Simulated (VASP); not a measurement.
# BiTe3 (P1) in VASP: single point with PBE

Aim: the single point of BiTe3 with PBE.

Program: VASP 6.6.1. These are calculated values, not measurements. Logs are shortened: lines on timing, memory, paths and dates and some standing lists are left out, and cuts for length are marked.

## Step 1: The cell of the first run

The typed cell holds 4 atoms: a = 6.010 Å, b = 6.116 Å, c = 6.064 Å, α = 90.51°, β = 90.40°, γ = 90.63°.

## Step 2: Single point, PBE (atoms moved at random and the cell strained at random)

The input, INCAR:

```
SYSTEM = BiTe3
PREC = Accurate
ENCUT = 520
EDIFF = 1E-6
ISMEAR = 0
SIGMA = 0.05
LREAL = .False.
LASPH = .True.
NELM = 100
ALGO = Normal
ISIF = 2
LWAVE = .False.
LCHARG = .False.
GGA = PE
NBANDS = 24
```

The input, KPOINTS:

```
regular mesh
0
Gamma
  6 6 6
  0 0 0
```

The input, POSCAR:

```
BiTe3
1.0
    6.0103654336     -0.0334114472     -0.0214105939
   -0.0334114472      6.1154439300     -0.0269145247
   -0.0214105939     -0.0269145247      6.0639741146
Bi Te
1 3
Direct
   -0.0033910273      0.0043321991     -0.0018216964
    0.4950127482     -0.0147012100     -0.0151938857
    0.0125452977      0.0036988383      0.5080005471
   -0.0041670186      0.5066701726      0.0090150350
```

Potentials or basis: VASP PAW PBE potentials, release 64 (Bi_d, Te).

The run is started by

```
> cat potpaw_PBE.64/Bi_d/POTCAR potpaw_PBE.64/Te/POTCAR > POTCAR
> mpirun -np 1 vasp_std > vasp.out
```

OUTCAR:

```text
SYSTEM = BiTe3
   PREC = Accurate
   ENCUT = 520
   EDIFF = 1E-6
   ISMEAR = 0
   LREAL = .False.
   LASPH = .True.
   NELM = 100
   ISIF = 2
   GGA = PE

 ion  position               nearest neighbor table
   1  0.997  0.004  0.998-   3 2.97   2 3.00   2 3.02   4 3.04   4 3.07   3 3.09
   2  0.495  0.985  0.985-   1 3.00   1 3.02
   3  0.013  0.004  0.508-   1 2.97   1 3.09
   4  0.996  0.507  0.009-   1 3.04   1 3.07

  LATTYP: Found a triclinic cell.
 ALAT       =     6.0104964341
 B/A-ratio  =     1.4155014717
 C/A-ratio  =     1.7526366980
 COS(alpha) =     0.0009456760
 COS(beta)  =     0.5810273262
 COS(gamma) =     0.7014255331

  Lattice vectors:

 A1 = (   6.0103654336,  -0.0334114472,  -0.0214105939)
 A2 = (   5.9889548397,  -0.0603259719,   6.0425635207)
 A3 = (   6.0651874747,  -6.1219408525,  -6.0584701838)

Analysis of symmetry for initial positions (statically):
=====================================================================
 Subroutine PRICEL returns:
 Original cell was already a primitive cell.

 Routine SETGRP: Setting up the symmetry group for a
 triclinic supercell.

 Subroutine GETGRP returns: Found  1 space group operations
 (whereof  1 operations were pure point group operations)
 out of a pool of  2 trial point group operations.

The static configuration has the point symmetry C_1 .

Analysis of symmetry for dynamics (positions and initial velocities):
=====================================================================
 Subroutine PRICEL returns:
 Original cell was already a primitive cell.

 Routine SETGRP: Setting up the symmetry group for a
 triclinic supercell.

 Subroutine GETGRP returns: Found  1 space group operations
 (whereof  1 operations were pure point group operations)
 out of a pool of  2 trial point group operations.

The dynamic configuration has the point symmetry C_1 .

 Subroutine INISYM returns: Found  1 space group operations
 (whereof  1 operations are pure point group operations),
 and found     1 'primitive' translations

----------------------------------------------------------------------------------------

                                     Primitive cell

  volume of cell :     222.8738

  direct lattice vectors                    reciprocal lattice vectors
     6.010365434 -0.033411447 -0.021410594     0.166386410  0.000911648  0.000591521
    -0.033411447  6.115443930 -0.026914525     0.000911648  0.163528616  0.000729029
    -0.021410594 -0.026914525  6.063974115     0.000591521  0.000729029  0.164913680

  length of vectors
     6.010496434  6.115594426  6.064071641     0.166389958  0.163532782  0.164916352

  position of ions in fractional coordinates (direct lattice)
     0.996608973  0.004332199  0.998178304
     0.495012748  0.985298790  0.984806114
     0.012545298  0.003698838  0.508000547
     0.995832981  0.506670173  0.009015035

  ion indices of the primitive-cell ions
   primitive index   ion index
                 1           1
                 2           2
                 3           3
                 4           4

----------------------------------------------------------------------------------------

 KPOINTS: regular mesh

Automatic generation of k-mesh.
 Grid dimensions read from file:
 generate k-points for:    6    6    6

 Generating k-lattice:

  Cartesian coordinates                     Fractional coordinates (reciprocal lattice)
     0.027731068  0.000151941  0.000098587     0.166666667  0.000000000  0.000000000
     0.000151941  0.027254769  0.000121505    -0.000000000  0.166666667  0.000000000
     0.000098587  0.000121505  0.027485613    -0.000000000 -0.000000000  0.166666667

  Length of vectors
     0.027731660  0.027255464  0.027486059

  Shift w.r.t. Gamma in fractional coordinates (k-lattice)
     0.000000000  0.000000000  0.000000000

 Subroutine IBZKPT returns following result:
 ===========================================

 Found    112 irreducible k-points:

 Following reciprocal coordinates:
            Coordinates               Weight
  0.000000  0.000000  0.000000      1.000000
  0.166667  0.000000  0.000000      2.000000
  0.333333  0.000000  0.000000      2.000000
  0.500000 -0.000000  0.000000      1.000000
 -0.000000  0.166667  0.000000      2.000000
  0.166667  0.166667  0.000000      2.000000
[... 16 lines left out ...]
  0.333333  0.000000  0.166667      2.000000
  0.500000  0.000000  0.166667      2.000000
 [... further k-points ...]
   k-points           NKPTS =    112   k-points in BZ     NKDIM =    112   number of bands    NBANDS=     24
   number of dos      NEDOS =    301   number of ions     NIONS =      4
   total plane-waves  NPLWV = 110592
   dimension x,y,z NGX =    48 NGY =   48 NGZ =   48
   dimension x,y,z NGXF=    96 NGYF=   96 NGZF=   96
   ions per type =               1   3
   NGX,Y,Z   is equivalent  to a cutoff of  13.28, 13.05, 13.16 a.u.
   NGXF,Y,Z  is equivalent  to a cutoff of  26.55, 26.10, 26.32 a.u.
 SYSTEM =  BiTe3
   PREC   = accura    normal or accurate (medium, high low for compatibility)
   ISTART =      0    job   : 0-new  1-cont  2-samecut
   ICHARG =      2    charge: 1-file 2-atom 10-const
   ISPIN  =      1    spin polarized calculation?
   LNONCOLLINEAR =      F non collinear calculations
   LSORBIT =      F    spin-orbit coupling
   LASPH  =      T    aspherical Exc in radial PAW
   ENCUT  =  520.0 eV  38.22 Ry    6.18 a.u.  11.18 11.37 11.28*2*pi/ulx,y,z
   NELM   =    100;   NELMIN=  2; NELMDL= -5     # of ELM steps
   EDIFF  = 0.1E-05   stopping-criterion for ELM
   LREAL  =      F    real-space projection
   EDIFFG = 0.1E-04   stopping-criterion for IOM
   NSW    =      0    number of steps for IOM
   IBRION =     -1    ionic relax: 0-MD 1-quasi-New 2-CG
   NFREE  =      0    steps in history (QN), initial steepest desc. (CG)
   ISIF   =      2    stress and relaxation
   ISYM   =      2    0-nonsym 1-usesym 2-fastsym
   POTIM  = 0.5000    time-step for ionic-motion
   TEBEG  =    0.0;   TEEND  =   0.0 temperature during run
   PSTRESS=    0.0 pullay stress
   NELECT =      33.0000    total number of electrons
   NUPDOWN=      -1.0000    fix difference up-down
   EMIN   =  10.00;   EMAX   =-10.00  energy-range for DOS
   EFERMI =   0.00;   METHOD = LEGACY
   ISMEAR =     0;   SIGMA  =   0.05  broadening in eV -4-tet -1-fermi 0-gaus
   EFERMI_NEDOS =   21; number of points for ismear=-14 and -15
   IALGO  =     38    algorithm
   IMIX   =      4    mixing-type and parameters
     AMIX     =   0.40;   BMIX     =  1.00
     AMIX_MAG =   1.60;   BMIX_MAG =  1.00
  volume/ion in A,a.u.               =      55.72       376.01
  Fermi-wavevector in a.u.,A,eV,Ry     =   0.866084  1.636661 10.205741  0.750101
  Thomas-Fermi vector in A             =   1.984421
   LORBIT       =      0    0 simple, 1 ext, 2 COOP (PROOUT), +10 PAW based schemes
   GGA     = PE    functional components
   LHFCALC =     F    Hartree Fock is set to
   AEXX    =    0.0000 exact exchange contribution
   IVDW    =     0    specifies the selected vdW correction
   LEPSILON=     F    determine dielectric tensor
   LRPA    =     F    only Hartree local field effects (RPA)
 non-spin polarized calculation
 Gauss-broadening in eV      SIGMA  =   0.05
  energy-cutoff  :      520.00
  volume of cell :      222.87
 maximum number of plane-waves:      6022
 NGX is ok and might be reduce to    48
   NGX = 23   NGY = 23   NGZ = 23

 number of electron      32.9999999 magnetization

 Free energy of the ion-electron system (eV)
  ---------------------------------------------------
  ext. energy  EPLUGINS =         0.00000000
  ---------------------------------------------------
  free energy    TOTEN  =       -10.71856726 eV

  energy without entropy =      -10.70006167  energy(sigma->0) =      -10.70931447

 E-fermi :   0.9174     XC(G=0):  -6.7806

 val. band max:        0.9173790712   @ k =  -0.3333  -0.1667   0.1667
 cond. band min:       0.9182238994   @ k =  -0.1667   0.1667   0.0000
 fundamental gap:      0.0008448281
 Fermi energy:         0.9173914037

 k-point     1 :       0.0000    0.0000    0.0000
  band No.  band energies     occupation
      1     -21.9412      2.00000
      2     -21.9329      2.00000
      3     -21.8984      2.00000
      4     -21.8978      2.00000
      5     -21.8954      2.00000
      6     -11.3170      2.00000
[... 16 lines left out ...]
     23       6.6819      0.00000
     24       6.8630      0.00000

 k-point     2 :       0.1667    0.0000    0.0000
  band No.  band energies     occupation
      1     -21.9410      2.00000
      2     -21.9329      2.00000
      3     -21.8985      2.00000
      4     -21.8979      2.00000
      5     -21.8954      2.00000
      6     -11.2552      2.00000
[... 16 lines left out ...]
     23       6.4441      0.00000
     24       6.8661      0.00000

 k-point     3 :       0.3333    0.0000    0.0000
  band No.  band energies     occupation
      1     -21.9407      2.00000
      2     -21.9329      2.00000
      3     -21.8987      2.00000
      4     -21.8981      2.00000
      5     -21.8954      2.00000
      6     -11.1098      2.00000
[... 16 lines left out ...]
     23       6.5508      0.00000
     24       7.2084      0.00000

 k-point     4 :       0.5000   -0.0000    0.0000
  band No.  band energies     occupation
      1     -21.9405      2.00000
      2     -21.9329      2.00000
      3     -21.8988      2.00000
      4     -21.8982      2.00000
      5     -21.8954      2.00000
      6     -11.0208      2.00000
[... 16 lines left out ...]
     23       6.6115      0.00000
     24       7.2328      0.00000

 k-point     5 :      -0.0000    0.1667    0.0000
  band No.  band energies     occupation
      1     -21.9412      2.00000
      2     -21.9328      2.00000
      3     -21.8984      2.00000
      4     -21.8979      2.00000
      5     -21.8955      2.00000
      6     -11.2667      2.00000
[... 16 lines left out ...]
     23       6.4230      0.00000
     24       6.9774      0.00000

 k-point     6 :       0.1667    0.1667    0.0000
  band No.  band energies     occupation
      1     -21.9410      2.00000
      2     -21.9328      2.00000
      3     -21.8985      2.00000
      4     -21.8980      2.00000
      5     -21.8955      2.00000
      6     -11.2027      2.00000
[... 16 lines left out ...]
     23       6.5578      0.00000
     24       6.8599      0.00000
[... 379 lines left out ...]
 k-point    21 :      -0.0000    0.0000    0.1667
  band No.  band energies     occupation
      1     -21.9411      2.00000
      2     -21.9328      2.00000
      3     -21.8985      2.00000
      4     -21.8978      2.00000
      5     -21.8955      2.00000
      6     -11.2613      2.00000
[... 16 lines left out ...]
     23       6.4489      0.00000
     24       6.8838      0.00000

 k-point    22 :       0.1667   -0.0000    0.1667
  band No.  band energies     occupation
      1     -21.9409      2.00000
      2     -21.9328      2.00000
      3     -21.8986      2.00000
      4     -21.8979      2.00000
      5     -21.8955      2.00000
      6     -11.1970      2.00000
[... 16 lines left out ...]
     23       6.6309      0.00000
     24       6.8536      0.00000

 k-point    23 :       0.3333    0.0000    0.1667
  band No.  band energies     occupation
      1     -21.9406      2.00000
      2     -21.9328      2.00000
      3     -21.8988      2.00000
      4     -21.8981      2.00000
      5     -21.8955      2.00000
      6     -11.0454      2.00000
[... 16 lines left out ...]
     23       6.8894      0.00000
     24       7.2877      0.00000

 k-point    24 :       0.5000    0.0000    0.1667
  band No.  band energies     occupation
      1     -21.9404      2.00000
      2     -21.9328      2.00000
      3     -21.8989      2.00000
      4     -21.8982      2.00000
      5     -21.8955      2.00000
      6     -10.9521      2.00000
[... 16 lines left out ...]
     23       6.9654      0.00000
     24       7.1872      0.00000

 [... further k-points ...]

------------------------ aborting loop because EDIFF is reached ----------------------------------------

  FORCE on cell =-STRESS in cart. coord.  units (eV):
  Direction    XX          YY          ZZ          XY          YZ          ZX
  --------------------------------------------------------------------------------------
  -------------------------------------------------------------------------------------
  Total        0.1862174     -0.9139513     -0.3525832     -0.3224361     -0.2524740     -0.2557503
  in kB        1.3386650     -6.5701405     -2.5346219     -2.3179027     -1.8149653     -1.8385175
  external PRESSURE =      -2.5886991 kB  Pullay stress =       0.0000000 kB

 VOLUME and BASIS-vectors are now :
 -----------------------------------------------------------------------------
  energy-cutoff  :      520.00
  volume of cell :      222.87
      direct lattice vectors                 reciprocal lattice vectors
     6.010365434 -0.033411447 -0.021410594     0.166386410  0.000911648  0.000591521
    -0.033411447  6.115443930 -0.026914525     0.000911648  0.163528616  0.000729029
    -0.021410594 -0.026914525  6.063974115     0.000591521  0.000729029  0.164913680

 POSITION                                       TOTAL-FORCE (eV/Angst)
 -----------------------------------------------------------------------------------
      5.96847     -0.03367      6.03147        -0.051254      0.087276      0.027980
      2.92120      5.98249      5.93472        -0.070855     -0.139783     -0.122763
      0.06440      0.00853      3.08013         0.119752     -0.011791      0.051760
      5.96820      3.06500      0.01971         0.002357      0.064297      0.043023
 -----------------------------------------------------------------------------------
    total drift:                                0.000645      0.000038      0.000324

  FREE ENERGIE OF THE ION-ELECTRON SYSTEM (eV)
  ---------------------------------------------------
  free  energy   TOTEN  =       -10.7185672647 eV

  energy  without entropy=      -10.7000616707  energy(sigma->0) =      -10.70931447
```

Wall time 5.4 min (1 thread of Intel Xeon Platinum 8488C (Sapphire Rapids), shared host); peak memory 0.7 GiB.

Results:

| Property | Result |
| --- | --- |
| Free energy | -10.7186 eV |
| Pressure | -0.3 GPa |
| Largest force | 0.199 eV/Å |
| Band gap on the k mesh | zero (an odd number of electrons rules out a gap without spin polarisation) |

Forces on the atoms (eV/Å):
```
Bi  -0.051  0.087  0.028
Te  -0.071 -0.140 -0.123
Te   0.120 -0.012  0.052
Te   0.002  0.064  0.043
```

Levels at points of the mesh, in eV from the Fermi level:
```csv
k point,band 12,band 13,band 14,band 15,band 16,band 17,band 18,band 19,band 20,band 21
"(0.00, 0.00, 0.00)",-3.94,-0.30,-0.25,-0.23,-0.16,-0.16,-0.13,4.38,5.08,5.17
"(0.50, 0.00, 0.00)",-1.34,-0.79,-0.73,-0.36,-0.21,-0.14,-0.10,1.50,5.26,5.57
"(0.00, 0.50, 0.00)",-1.45,-0.63,-0.62,-0.43,-0.26,-0.17,-0.14,1.46,5.21,5.53
"(0.50, 0.50, 0.00)",-1.05,-1.02,-0.68,-0.60,-0.51,0.20,0.59,1.14,1.21,5.44
"(0.00, 0.00, 0.50)",-1.39,-0.71,-0.67,-0.42,-0.22,-0.16,-0.11,1.49,5.25,5.45
"(0.50, 0.00, 0.50)",-0.97,-0.96,-0.71,-0.64,-0.52,0.20,0.59,1.18,1.22,5.27
"(0.00, 0.50, 0.50)",-1.10,-1.05,-0.66,-0.60,-0.50,0.19,0.59,1.13,1.20,5.57
"(0.50, 0.50, 0.50)",-1.61,-0.56,-0.52,0.35,0.40,0.52,0.60,0.63,0.76,0.82
```

Caveat: the cell differs from its parent crystal (atoms moved at random and the cell strained at random); spin-orbit coupling is left out, which moves the levels of the heavy elements.
